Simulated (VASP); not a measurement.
# CdTe in VASP: further runs, part 2 of 2

VASP 6.6.1.

### 3 Single point, PBE+D3(BJ) (layers slid over each other)

INCAR reads:

```
ALGO = Normal ; DIPOL = 0.5 0.5 0.390
EDIFF = 1E-6 ; ENCUT = 400
GGA = PE ; GGA_COMPAT = F
IDIPOL = 3 ; ISIF = 2
ISMEAR = 0 ; IVDW = 12
LASPH = T ; LCHARG = T
LDIPOL = T ; LELF = T
LREAL = F ; LVACPOTAV = T
LVHAR = T ; LWAVE = F
NBANDS = 26 ; NELM = 120
NELMDL = -8 ; PREC = Accurate
SIGMA = 0.05
```

KPOINTS reads:

```
k-points
0
Gamma
  6 6 1
```

POSCAR reads:

```
CdTe
1.0
    4.6795460501      0.0000000000      0.0000000000
   -2.3397730250      4.0526057576      0.0000000000
    0.0000000000      0.0000000000     18.5599064158
Cd Te
2 2
Direct
    0.3333333333      0.6666666667      0.2710117764
    0.8888888889      0.4444444444      0.5366355946
    0.6666666667      0.3333333333      0.2424581191
    0.5555555556      0.7777777778      0.5080819373
```

Potentials or basis: VASP PAW PBE potentials, release 64 (Cd, Te).

On the command line:

```bash
> cat potpaw_PBE.64/Cd/POTCAR potpaw_PBE.64/Te/POTCAR > POTCAR
> mpirun -np 1 vasp_std > vasp.out
```

OUTCAR:

```text
EDIFF = 1E-6
   ENCUT = 400
   GGA = PE
   ISIF = 2
   ISMEAR = 0
   IVDW = 12
   LASPH = T
   LREAL = F
   NELM = 120
   NELMDL = -8
   PREC = Accurate
 IVDW          = 12

 ion  position               nearest neighbor table
   1  0.333  0.667  0.271-   3 2.75   3 2.75   3 2.75
   2  0.889  0.444  0.537-   4 2.75   4 2.75   4 2.75
   3  0.667  0.333  0.242-   1 2.75   1 2.75   1 2.75
   4  0.556  0.778  0.508-   2 2.75   2 2.75   2 2.75

  LATTYP: Found a hexagonal cell.
 ALAT       =     4.6795460501
 C/A-ratio  =     3.9661766798

  Lattice vectors:

 A1 = (   4.6795460501,   0.0000000000,   0.0000000000)
 A2 = (  -2.3397730250,   4.0526057576,   0.0000000000)
 A3 = (   0.0000000000,   0.0000000000,  18.5599064158)

Analysis of symmetry for initial positions (statically):
=====================================================================
 Subroutine PRICEL returns:
 Original cell was already a primitive cell.

 Routine SETGRP: Setting up the symmetry group for a
 hexagonal supercell.

 Subroutine GETGRP returns: Found  2 space group operations
 (whereof  2 operations were pure point group operations)
 out of a pool of 24 trial point group operations.

The static configuration has the point symmetry C_1h.

Analysis of symmetry for dynamics (positions and initial velocities):
=====================================================================
 Subroutine PRICEL returns:
 Original cell was already a primitive cell.

 Routine SETGRP: Setting up the symmetry group for a
 hexagonal supercell.

 Subroutine GETGRP returns: Found  2 space group operations
 (whereof  2 operations were pure point group operations)
 out of a pool of 24 trial point group operations.

The dynamic configuration has the point symmetry C_1h.

 Subroutine INISYM returns: Found  2 space group operations
 (whereof  2 operations are pure point group operations),
 and found     1 'primitive' translations

[... 107 lines left out ...]
  volume/ion in A,a.u.               =      87.99       593.81
  Fermi-wavevector in a.u.,A,eV,Ry     =   0.765604  1.446782  7.975055  0.586150
  Thomas-Fermi vector in A             =   1.865761
   LORBIT       =      0    0 simple, 1 ext, 2 COOP (PROOUT), +10 PAW based schemes
   GGA     = PE    functional components
   LHFCALC =     F    Hartree Fock is set to
   AEXX    =    0.0000 exact exchange contribution
   IVDW    =    12    specifies the selected vdW correction
   LEPSILON=     F    determine dielectric tensor
   LRPA    =     F    only Hartree local field effects (RPA)
 non-spin polarized calculation
 Gauss-broadening in eV      SIGMA  =   0.05
  energy-cutoff  :      400.00
  volume of cell :      351.98
 maximum number of plane-waves:      6421
 NGX is ok and might be reduce to    32
   NGX = 15   NGY = 15   NGZ = 61

 number of electron      36.0000004 magnetization

 dipolmoment           0.000000      0.000000     -0.169715 electrons x Angstroem

 Free energy of the ion-electron system (eV)
  ---------------------------------------------------
  ext. energy  EPLUGINS =         0.00000000
  ---------------------------------------------------
  free energy    TOTEN  =        -8.64749379 eV

  energy without entropy =       -8.64749379  energy(sigma->0) =       -8.64749379

 E-fermi :  -1.8857     XC(G=0):  -4.1500

 val. band max:       -2.1215154930   @ k =   0.0000   0.0000   0.0000
 cond. band min:      -1.6685003920   @ k =   0.0000   0.0000   0.0000
 fundamental gap:      0.4530151010
 Fermi energy:        -1.8856918741

 k-point     1 :       0.0000    0.0000    0.0000
  band No.  band energies     occupation
      1     -13.3504      2.00000
      2     -12.4870      2.00000
      3     -10.9977      2.00000
      4     -10.9970      2.00000
      5     -10.7342      2.00000
      6     -10.7333      2.00000
[... 366 lines left out ...]
     25       3.8314      0.00000
     26       4.3621      0.00000

------------------------ aborting loop because EDIFF is reached ----------------------------------------

 Edisp (eV)   -0.75787

 E8    (eV) :    -0.3471

  FORCE on cell =-STRESS in cart. coord.  units (eV):
  Direction    XX          YY          ZZ          XY          YZ          ZX
  --------------------------------------------------------------------------------------
  -------------------------------------------------------------------------------------
  Total      -0.22075    -0.17590    -0.95266    -0.03884    -0.04470    -0.07742
  in kB      -1.00483    -0.80067    -4.33643    -0.17681    -0.20347    -0.35242
  external pressure =       -2.05 kB  Pullay stress =        0.00 kB

 VOLUME and BASIS-vectors are now :
 -----------------------------------------------------------------------------
  energy-cutoff  :      400.00
  volume of cell :      351.98
      direct lattice vectors                 reciprocal lattice vectors
     4.679546050  0.000000000  0.000000000     0.213695942  0.123377409  0.000000000
    -2.339773025  4.052605758  0.000000000     0.000000000  0.246754819  0.000000000
     0.000000000  0.000000000 18.559906416     0.000000000  0.000000000  0.053879582

 POSITION                                       TOTAL-FORCE (eV/Angst)
 -----------------------------------------------------------------------------------
     -0.00000      2.70174      5.02995         0.011328      0.006540      0.117726
      3.11970      1.80116      9.95991        -0.003106     -0.001793     -0.040441
      2.33977      1.35087      4.50000         0.005185      0.002994      0.028151
      0.77992      3.15203      9.42995        -0.013407     -0.007741     -0.105436
 -----------------------------------------------------------------------------------
    total drift:                                0.000089      0.000051      0.001152

  FREE ENERGIE OF THE ION-ELECTRON SYSTEM (eV)
  ---------------------------------------------------
  free  energy   TOTEN  =        -9.4053632528 eV

  energy  without entropy=       -9.4053632528  energy(sigma->0) =       -9.40536325

 vacuum level on the upper side and lower side of the slab         2.017         3.636
```

stdout:

```text
POSCAR found type information on POSCAR CdTe
 POSCAR found :  2 types and       4 ions
 scaLAPACK will be used
 LDA part: xc-table for (Slater+PW92), standard interpolation
 POSCAR, INCAR and KPOINTS ok, starting setup
 FFT: planning ... GRIDC
 FFT: planning ... GRID_SOFT
 FFT: planning ... GRID
 WAVECAR not read
 entering main loop
 -----------------------------------------------------------------------------
|                                                                             |
|           W    W    AA    RRRRR   N    N  II  N    N   GGGG   !!!           |
|           W    W   A  A   R    R  NN   N  II  NN   N  G    G  !!!           |
|           W    W  A    A  R    R  N N  N  II  N N  N  G       !!!           |
|           W WW W  AAAAAA  RRRRR   N  N N  II  N  N N  G  GGG   !            |
|           WW  WW  A    A  R   R   N   NN  II  N   NN  G    G                |
|           W    W  A    A  R    R  N    N  II  N    N   GGGG   !!!           |
|                                                                             |
|     Did not find any points to average over, which means that no vacuum     |
|     field-free region was found. Please increase the size of  your cell     |
|     in the dimension of the dipole correction to obtain accurate            |
|     workfunction values.                                                    |
|                                                                             |
 -----------------------------------------------------------------------------
```

It used 140 s of CPU time on 1 thread of Intel Xeon 8481C (shared host).

Results:

| Item | Value |
| --- | --- |
| Free energy | -9.4054 eV |
| Largest force | 0.118 eV/Å |
| Band gap on the k mesh | 0.45 eV |
| Dispersion energy per atom | -0.189 eV |

Forces in eV/Å, atoms in the order of the input:
```
Cd   0.011  0.007  0.118
Cd  -0.003 -0.002 -0.040
Te   0.005  0.003  0.028
Te  -0.013 -0.008 -0.105
```

Levels at points of the mesh, in eV from the valence-band top:
| k point | band 14 | band 15 | band 16 | band 17 | band 18 | band 19 | band 20 | band 21 | band 22 | band 23 |
| --- | --- | --- | --- | --- | --- | --- | --- | --- | --- | --- |
| (0.00, 0.00, 0.00) | -1.30 | -0.86 | -0.86 | 0.00 | 0.00 | 0.45 | 1.29 | 3.23 | 4.51 | 4.52 |
| (0.50, 0.00, 0.00) | -3.69 | -1.94 | -1.26 | -1.08 | -0.32 | 1.66 | 2.51 | 2.78 | 3.66 | 5.36 |
| (0.00, 0.50, 0.00) | -3.69 | -1.94 | -1.25 | -1.08 | -0.35 | 1.68 | 2.52 | 2.78 | 3.63 | 5.42 |

Caveat: the cell differs from its parent crystal (layers slid over each other); semilocal functionals underestimate gaps, and a narrow one can read as zero; spin-orbit coupling is left out, which moves the levels of the heavy elements.
